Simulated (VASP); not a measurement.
# La (P6_3/mmc) in VASP: notebook

The runs below take La through single point, with PBEsol, PBEsol+U.

Everything below comes from runs of VASP 6.6.1. Logs are shortened: lines on timing, memory, paths and dates and some standing lists are left out, and cuts for length are marked.

## (1) The cell of the first run

Symmetry: P6_3/mmc, No. 194, hexagonal system. The conventional cell has a = 3.808 Å, b = 3.808 Å, c = 12.554 Å, α = 90.00°, β = 90.00°, γ = 120.00°. La (site symmetry -3m) has 12 La at 3.81 to 3.83 Å within 5.0 Å. La (site symmetry -6m2) has 12 La at 3.81 to 3.83 Å within 5.0 Å.

## (2) Single point, PBEsol

File INCAR:

```
SYSTEM = La
ALGO     = Fast           ! electronic algorithm
EDIFF    = 1E-6           ! SCF threshold, eV
ENCUT    = 520            ! plane-wave cutoff, eV
GGA      = PS             ! functional
ISIF     = 2              ! what is computed and relaxed
ISMEAR   = 0              ! smearing method
LASPH    = .True.         ! aspherical terms in the spheres
LCHARG   = .False.        ! write CHGCAR
LREAL    = .False.        ! projectors in reciprocal space
LWAVE    = .False.        ! write WAVECAR
NBANDS   = 30             ! bands
NELM     = 80             ! most SCF steps
PREC     = Accurate       ! precision mode
SIGMA    = 0.15           ! smearing width, eV
```

File KPOINTS:

```
k-points
0
Gamma
  12 12 4
  0 0 0
```

File POSCAR:

```
La
1.0
    3.8077000000      0.0000000000      0.0000000000
   -1.9038500000      3.2975649300      0.0000000000
    0.0000000000      0.0000000000     12.5540000000
La
4
Direct
    0.0000000000      0.0000000000      0.0000000000
    0.0000000000      0.0000000000      0.5000000000
    0.3333333333      0.6666666667      0.2500000000
    0.6666666667      0.3333333333      0.7500000000
```

Potentials or basis: VASP PAW PBE potentials, release 64 (La).

On the command line:

```console
$ cat potpaw_PBE.64/La/POTCAR > POTCAR
$ mpirun -np 1 vasp_std > vasp.out
```

OUTCAR:

```text
SYSTEM = La
   EDIFF = 1E-6
   ENCUT = 520
   GGA = PS
   ISIF = 2
   ISMEAR = 0
   LASPH = .True.
   LREAL = .False.
   NELM = 80
   PREC = Accurate

 ion  position               nearest neighbor table
   1  0.000  0.000  0.000-
   2  0.000  0.000  0.500-
   3  0.333  0.667  0.250-
   4  0.667  0.333  0.750-

  LATTYP: Found a hexagonal cell.
 ALAT       =     3.8077000000
 C/A-ratio  =     3.2970034404

  Lattice vectors:

 A1 = (   3.8077000000,   0.0000000000,   0.0000000000)
 A2 = (  -1.9038500000,   3.2975649300,   0.0000000000)
 A3 = (   0.0000000000,   0.0000000000,  12.5540000000)

Analysis of symmetry for initial positions (statically):
=====================================================================
 Subroutine PRICEL returns:
 Original cell was already a primitive cell.

 Routine SETGRP: Setting up the symmetry group for a
 hexagonal supercell.

 Subroutine GETGRP returns: Found 24 space group operations
 (whereof 12 operations were pure point group operations)
 out of a pool of 24 trial point group operations.

The static configuration has the point symmetry D_3d.
 The point group associated with its full space group is D_6h.

Analysis of symmetry for dynamics (positions and initial velocities):
=====================================================================
 Subroutine PRICEL returns:
 Original cell was already a primitive cell.

 Routine SETGRP: Setting up the symmetry group for a
 hexagonal supercell.

 Subroutine GETGRP returns: Found 24 space group operations
 (whereof 12 operations were pure point group operations)
 out of a pool of 24 trial point group operations.

The dynamic configuration has the point symmetry D_3d.
 The point group associated with its full space group is D_6h.

 Subroutine INISYM returns: Found 24 space group operations
 (whereof 12 operations are pure point group operations),
 and found     1 'primitive' translations

----------------------------------------------------------------------------------------

                                     Primitive cell

  volume of cell :     157.6298

  direct lattice vectors                    reciprocal lattice vectors
     3.807700000  0.000000000  0.000000000     0.262625732  0.151627037  0.000000000
    -1.903850000  3.297564930  0.000000000     0.000000000  0.303254074  0.000000000
     0.000000000  0.000000000 12.554000000     0.000000000  0.000000000  0.079655887

  length of vectors
     3.807700000  3.807700000 12.554000000     0.303254074  0.303254074  0.079655887

  position of ions in fractional coordinates (direct lattice)
     0.000000000  0.000000000  0.000000000
     0.000000000  0.000000000  0.500000000
     0.333333333  0.666666667  0.250000000
     0.666666667  0.333333333  0.750000000

  ion indices of the primitive-cell ions
   primitive index   ion index
                 1           1
                 2           2
                 3           3
                 4           4

----------------------------------------------------------------------------------------

 KPOINTS: k-points

Automatic generation of k-mesh.
 Grid dimensions read from file:
 generate k-points for:   12   12    4

 Generating k-lattice:

  Cartesian coordinates                     Fractional coordinates (reciprocal lattice)
     0.021885478  0.012635586  0.000000000     0.083333333  0.000000000  0.000000000
     0.000000000  0.025271173  0.000000000     0.000000000  0.083333333  0.000000000
     0.000000000  0.000000000  0.019913972     0.000000000  0.000000000  0.250000000

  Length of vectors
     0.025271173  0.025271173  0.019913972

  Shift w.r.t. Gamma in fractional coordinates (k-lattice)
     0.000000000  0.000000000  0.000000000

 Subroutine IBZKPT returns following result:
 ===========================================

 Found     57 irreducible k-points:

 Following reciprocal coordinates:
            Coordinates               Weight
  0.000000  0.000000  0.000000      1.000000
  0.083333  0.000000  0.000000      6.000000
  0.166667  0.000000  0.000000      6.000000
  0.250000  0.000000  0.000000      6.000000
  0.333333  0.000000  0.000000      6.000000
  0.416667  0.000000  0.000000      6.000000
[... 16 lines left out ...]
  0.250000  0.000000  0.250000     12.000000
  0.333333  0.000000  0.250000     12.000000
 [... further k-points ...]
   k-points           NKPTS =     57   k-points in BZ     NKDIM =     57   number of bands    NBANDS=     30
   number of dos      NEDOS =    301   number of ions     NIONS =      4
   total plane-waves  NPLWV =  75264
   dimension x,y,z NGX =    28 NGY =   28 NGZ =   96
   dimension x,y,z NGXF=    56 NGYF=   56 NGZF=  192
   ions per type =               4
   NGX,Y,Z   is equivalent  to a cutoff of  12.22, 12.22, 12.71 a.u.
   NGXF,Y,Z  is equivalent  to a cutoff of  24.45, 24.45, 25.43 a.u.
 SYSTEM =  La
   PREC   = accura    normal or accurate (medium, high low for compatibility)
   ISTART =      0    job   : 0-new  1-cont  2-samecut
   ICHARG =      2    charge: 1-file 2-atom 10-const
   ISPIN  =      1    spin polarized calculation?
   LNONCOLLINEAR =      F non collinear calculations
   LSORBIT =      F    spin-orbit coupling
   LASPH  =      T    aspherical Exc in radial PAW
   ENCUT  =  520.0 eV  38.22 Ry    6.18 a.u.   7.08  7.08 23.34*2*pi/ulx,y,z
   NELM   =     80;   NELMIN=  2; NELMDL= -5     # of ELM steps
   EDIFF  = 0.1E-05   stopping-criterion for ELM
   LREAL  =      F    real-space projection
   EDIFFG = 0.1E-04   stopping-criterion for IOM
   NSW    =      0    number of steps for IOM
   IBRION =     -1    ionic relax: 0-MD 1-quasi-New 2-CG
   NFREE  =      0    steps in history (QN), initial steepest desc. (CG)
   ISIF   =      2    stress and relaxation
   ISYM   =      2    0-nonsym 1-usesym 2-fastsym
   POTIM  = 0.5000    time-step for ionic-motion
   TEBEG  =    0.0;   TEEND  =   0.0 temperature during run
   PSTRESS=    0.0 pullay stress
   NELECT =      44.0000    total number of electrons
   NUPDOWN=      -1.0000    fix difference up-down
   EMIN   =  10.00;   EMAX   =-10.00  energy-range for DOS
   EFERMI =   0.00;   METHOD = LEGACY
   ISMEAR =     0;   SIGMA  =   0.15  broadening in eV -4-tet -1-fermi 0-gaus
   EFERMI_NEDOS =   21; number of points for ismear=-14 and -15
   IALGO  =     68    algorithm
   IMIX   =      4    mixing-type and parameters
     AMIX     =   0.40;   BMIX     =  1.00
     AMIX_MAG =   1.60;   BMIX_MAG =  1.00
  volume/ion in A,a.u.               =      39.41       265.93
  Fermi-wavevector in a.u.,A,eV,Ry     =   1.069908  2.021832 15.574623  1.144703
  Thomas-Fermi vector in A             =   2.205602
   LORBIT       =      0    0 simple, 1 ext, 2 COOP (PROOUT), +10 PAW based schemes
   GGA     = PS    functional components
   LHFCALC =     F    Hartree Fock is set to
   AEXX    =    0.0000 exact exchange contribution
   IVDW    =     0    specifies the selected vdW correction
   LEPSILON=     F    determine dielectric tensor
   LRPA    =     F    only Hartree local field effects (RPA)
 non-spin polarized calculation
 RMM-DIIS sequential band-by-band and
 Gauss-broadening in eV      SIGMA  =   0.15
  energy-cutoff  :      520.00
  volume of cell :      157.63
 maximum number of plane-waves:      4284
   NGX = 15   NGY = 15   NGZ = 47

 number of electron      44.0000000 magnetization

 Free energy of the ion-electron system (eV)
  ---------------------------------------------------
  ext. energy  EPLUGINS =         0.00000000
  ---------------------------------------------------
  free energy    TOTEN  =       -21.17984905 eV

  energy without entropy =      -21.10171352  energy(sigma->0) =      -21.14078128

 E-fermi :   7.1846     XC(G=0):  -9.4438

 val. band max:        7.1809730140   @ k =   0.3333   0.3333   0.0000
 cond. band min:       7.1895937238   @ k =   0.2500   0.2500   0.5000
 fundamental gap:      0.0086207098
 Fermi energy:         7.1846341353

 k-point     1 :       0.0000    0.0000    0.0000
  band No.  band energies     occupation
      1     -25.7570      2.00000
      2     -25.6914      2.00000
      3     -25.6743      2.00000
      4     -25.6068      2.00000
      5      -9.9602      2.00000
      6      -9.4246      2.00000
[... 22 lines left out ...]
     29       8.6746      0.00000
     30       8.8285      0.00000

 k-point     2 :       0.0833    0.0000    0.0000
  band No.  band energies     occupation
      1     -25.7478      2.00000
      2     -25.6843      2.00000
      3     -25.6672      2.00000
      4     -25.6020      2.00000
      5      -9.9352      2.00000
      6      -9.4290      2.00000
[... 22 lines left out ...]
     29       8.6742      0.00000
     30       8.8816      0.00000

 k-point     3 :       0.1667    0.0000    0.0000
  band No.  band energies     occupation
      1     -25.7222      2.00000
      2     -25.6649      2.00000
      3     -25.6478      2.00000
      4     -25.5891      2.00000
      5      -9.8637      2.00000
      6      -9.4595      2.00000
[... 22 lines left out ...]
     29       8.7201      0.00000
     30       8.7987      0.00000

 k-point     4 :       0.2500    0.0000    0.0000
  band No.  band energies     occupation
      1     -25.6857      2.00000
      2     -25.6382      2.00000
      3     -25.6210      2.00000
      4     -25.5726      2.00000
      5      -9.7602      2.00000
      6      -9.5737      2.00000
[... 616 lines left out ...]
     29       8.6861      0.00000
     30       8.7669      0.00000

 k-point    23 :       0.2500    0.0000    0.2500
  band No.  band energies     occupation
      1     -25.6816      2.00000
      2     -25.6526      2.00000
      3     -25.6065      2.00000
      4     -25.5768      2.00000
      5      -9.7465      2.00000
      6      -9.6416      2.00000
[... 22 lines left out ...]
     29       8.6873      0.00000
     30       8.8087      0.00000

 k-point    24 :       0.3333    0.0000    0.2500
  band No.  band energies     occupation
      1     -25.6433      2.00000
      2     -25.6212      2.00000
      3     -25.5839      2.00000
      4     -25.5615      2.00000
      5      -9.7719      2.00000
      6      -9.7054      2.00000
[... 22 lines left out ...]
     29       8.8209      0.00000
     30       8.8256      0.00000

 [... further k-points ...]

------------------------ aborting loop because EDIFF is reached ----------------------------------------

  FORCE on cell =-STRESS in cart. coord.  units (eV):
  Direction    XX          YY          ZZ          XY          YZ          ZX
  --------------------------------------------------------------------------------------
  -------------------------------------------------------------------------------------
  Total       -2.7710982     -2.7710982     -3.7116365      0.0000000      0.0000000      0.0000000
  in kB      -28.1659428    -28.1659428    -37.7257447      0.0000000      0.0000000      0.0000000
  external PRESSURE =     -31.3525434 kB  Pullay stress =       0.0000000 kB

 VOLUME and BASIS-vectors are now :
 -----------------------------------------------------------------------------
  energy-cutoff  :      520.00
  volume of cell :      157.63
      direct lattice vectors                 reciprocal lattice vectors
     3.807700000  0.000000000  0.000000000     0.262625732  0.151627037  0.000000000
    -1.903850000  3.297564930  0.000000000     0.000000000  0.303254074  0.000000000
     0.000000000  0.000000000 12.554000000     0.000000000  0.000000000  0.079655887

 POSITION                                       TOTAL-FORCE (eV/Angst)
 -----------------------------------------------------------------------------------
      0.00000      0.00000      0.00000         0.000000      0.000000      0.000000
      0.00000      0.00000      6.27700         0.000000      0.000000      0.000000
     -0.00000      2.19838      3.13850         0.000000      0.000000      0.000000
      1.90385      1.09919      9.41550        -0.000000      0.000000      0.000000
 -----------------------------------------------------------------------------------
    total drift:                                0.000000      0.000000      0.000000

  FREE ENERGIE OF THE ION-ELECTRON SYSTEM (eV)
  ---------------------------------------------------
  free  energy   TOTEN  =       -21.1798490471 eV

  energy  without entropy=      -21.1017135224  energy(sigma->0) =      -21.14078128
```

Run time: 15 min. Hardware: 1 thread of Intel Xeon 6975P-C (Granite Rapids), shared host; peak memory 0.42 GiB.

What came out:

| Property | Result |
| --- | --- |
| Free energy | -21.1798 eV |
| Pressure | -3.1 GPa |
| Band gap on the k mesh | zero (bands 22 and 23 overlap by 1.01 eV) |

Levels at points of the mesh, in eV from the Fermi level:
| k point | band 18 | band 19 | band 20 | band 21 | band 22 | band 23 | band 24 | band 25 | band 26 | band 27 |
| --- | --- | --- | --- | --- | --- | --- | --- | --- | --- | --- |
| (0.00, 0.00, 0.00) | -2.02 | -2.02 | -1.70 | 0.44 | 0.53 | 1.14 | 1.27 | 1.28 | 1.32 | 1.33 |
| (0.50, 0.00, 0.00) | -1.75 | -1.43 | -1.05 | -0.66 | -0.34 | -0.24 | 0.36 | 0.85 | 1.40 | 1.68 |
| (0.00, 0.00, 0.50) | -2.87 | -1.69 | -1.69 | 0.73 | 0.73 | 1.08 | 1.08 | 1.33 | 1.34 | 1.39 |
| (0.50, 0.00, 0.50) | -1.54 | -1.39 | -1.39 | -0.99 | -0.99 | 0.54 | 0.54 | 1.17 | 1.17 | 1.47 |

Caveat: the cell stands under tension; the PAW data sets were made with another functional, which shifts forces and pressure a little; spin-orbit coupling is left out, which moves the levels of the heavy elements.

[end of part 1 of 2]
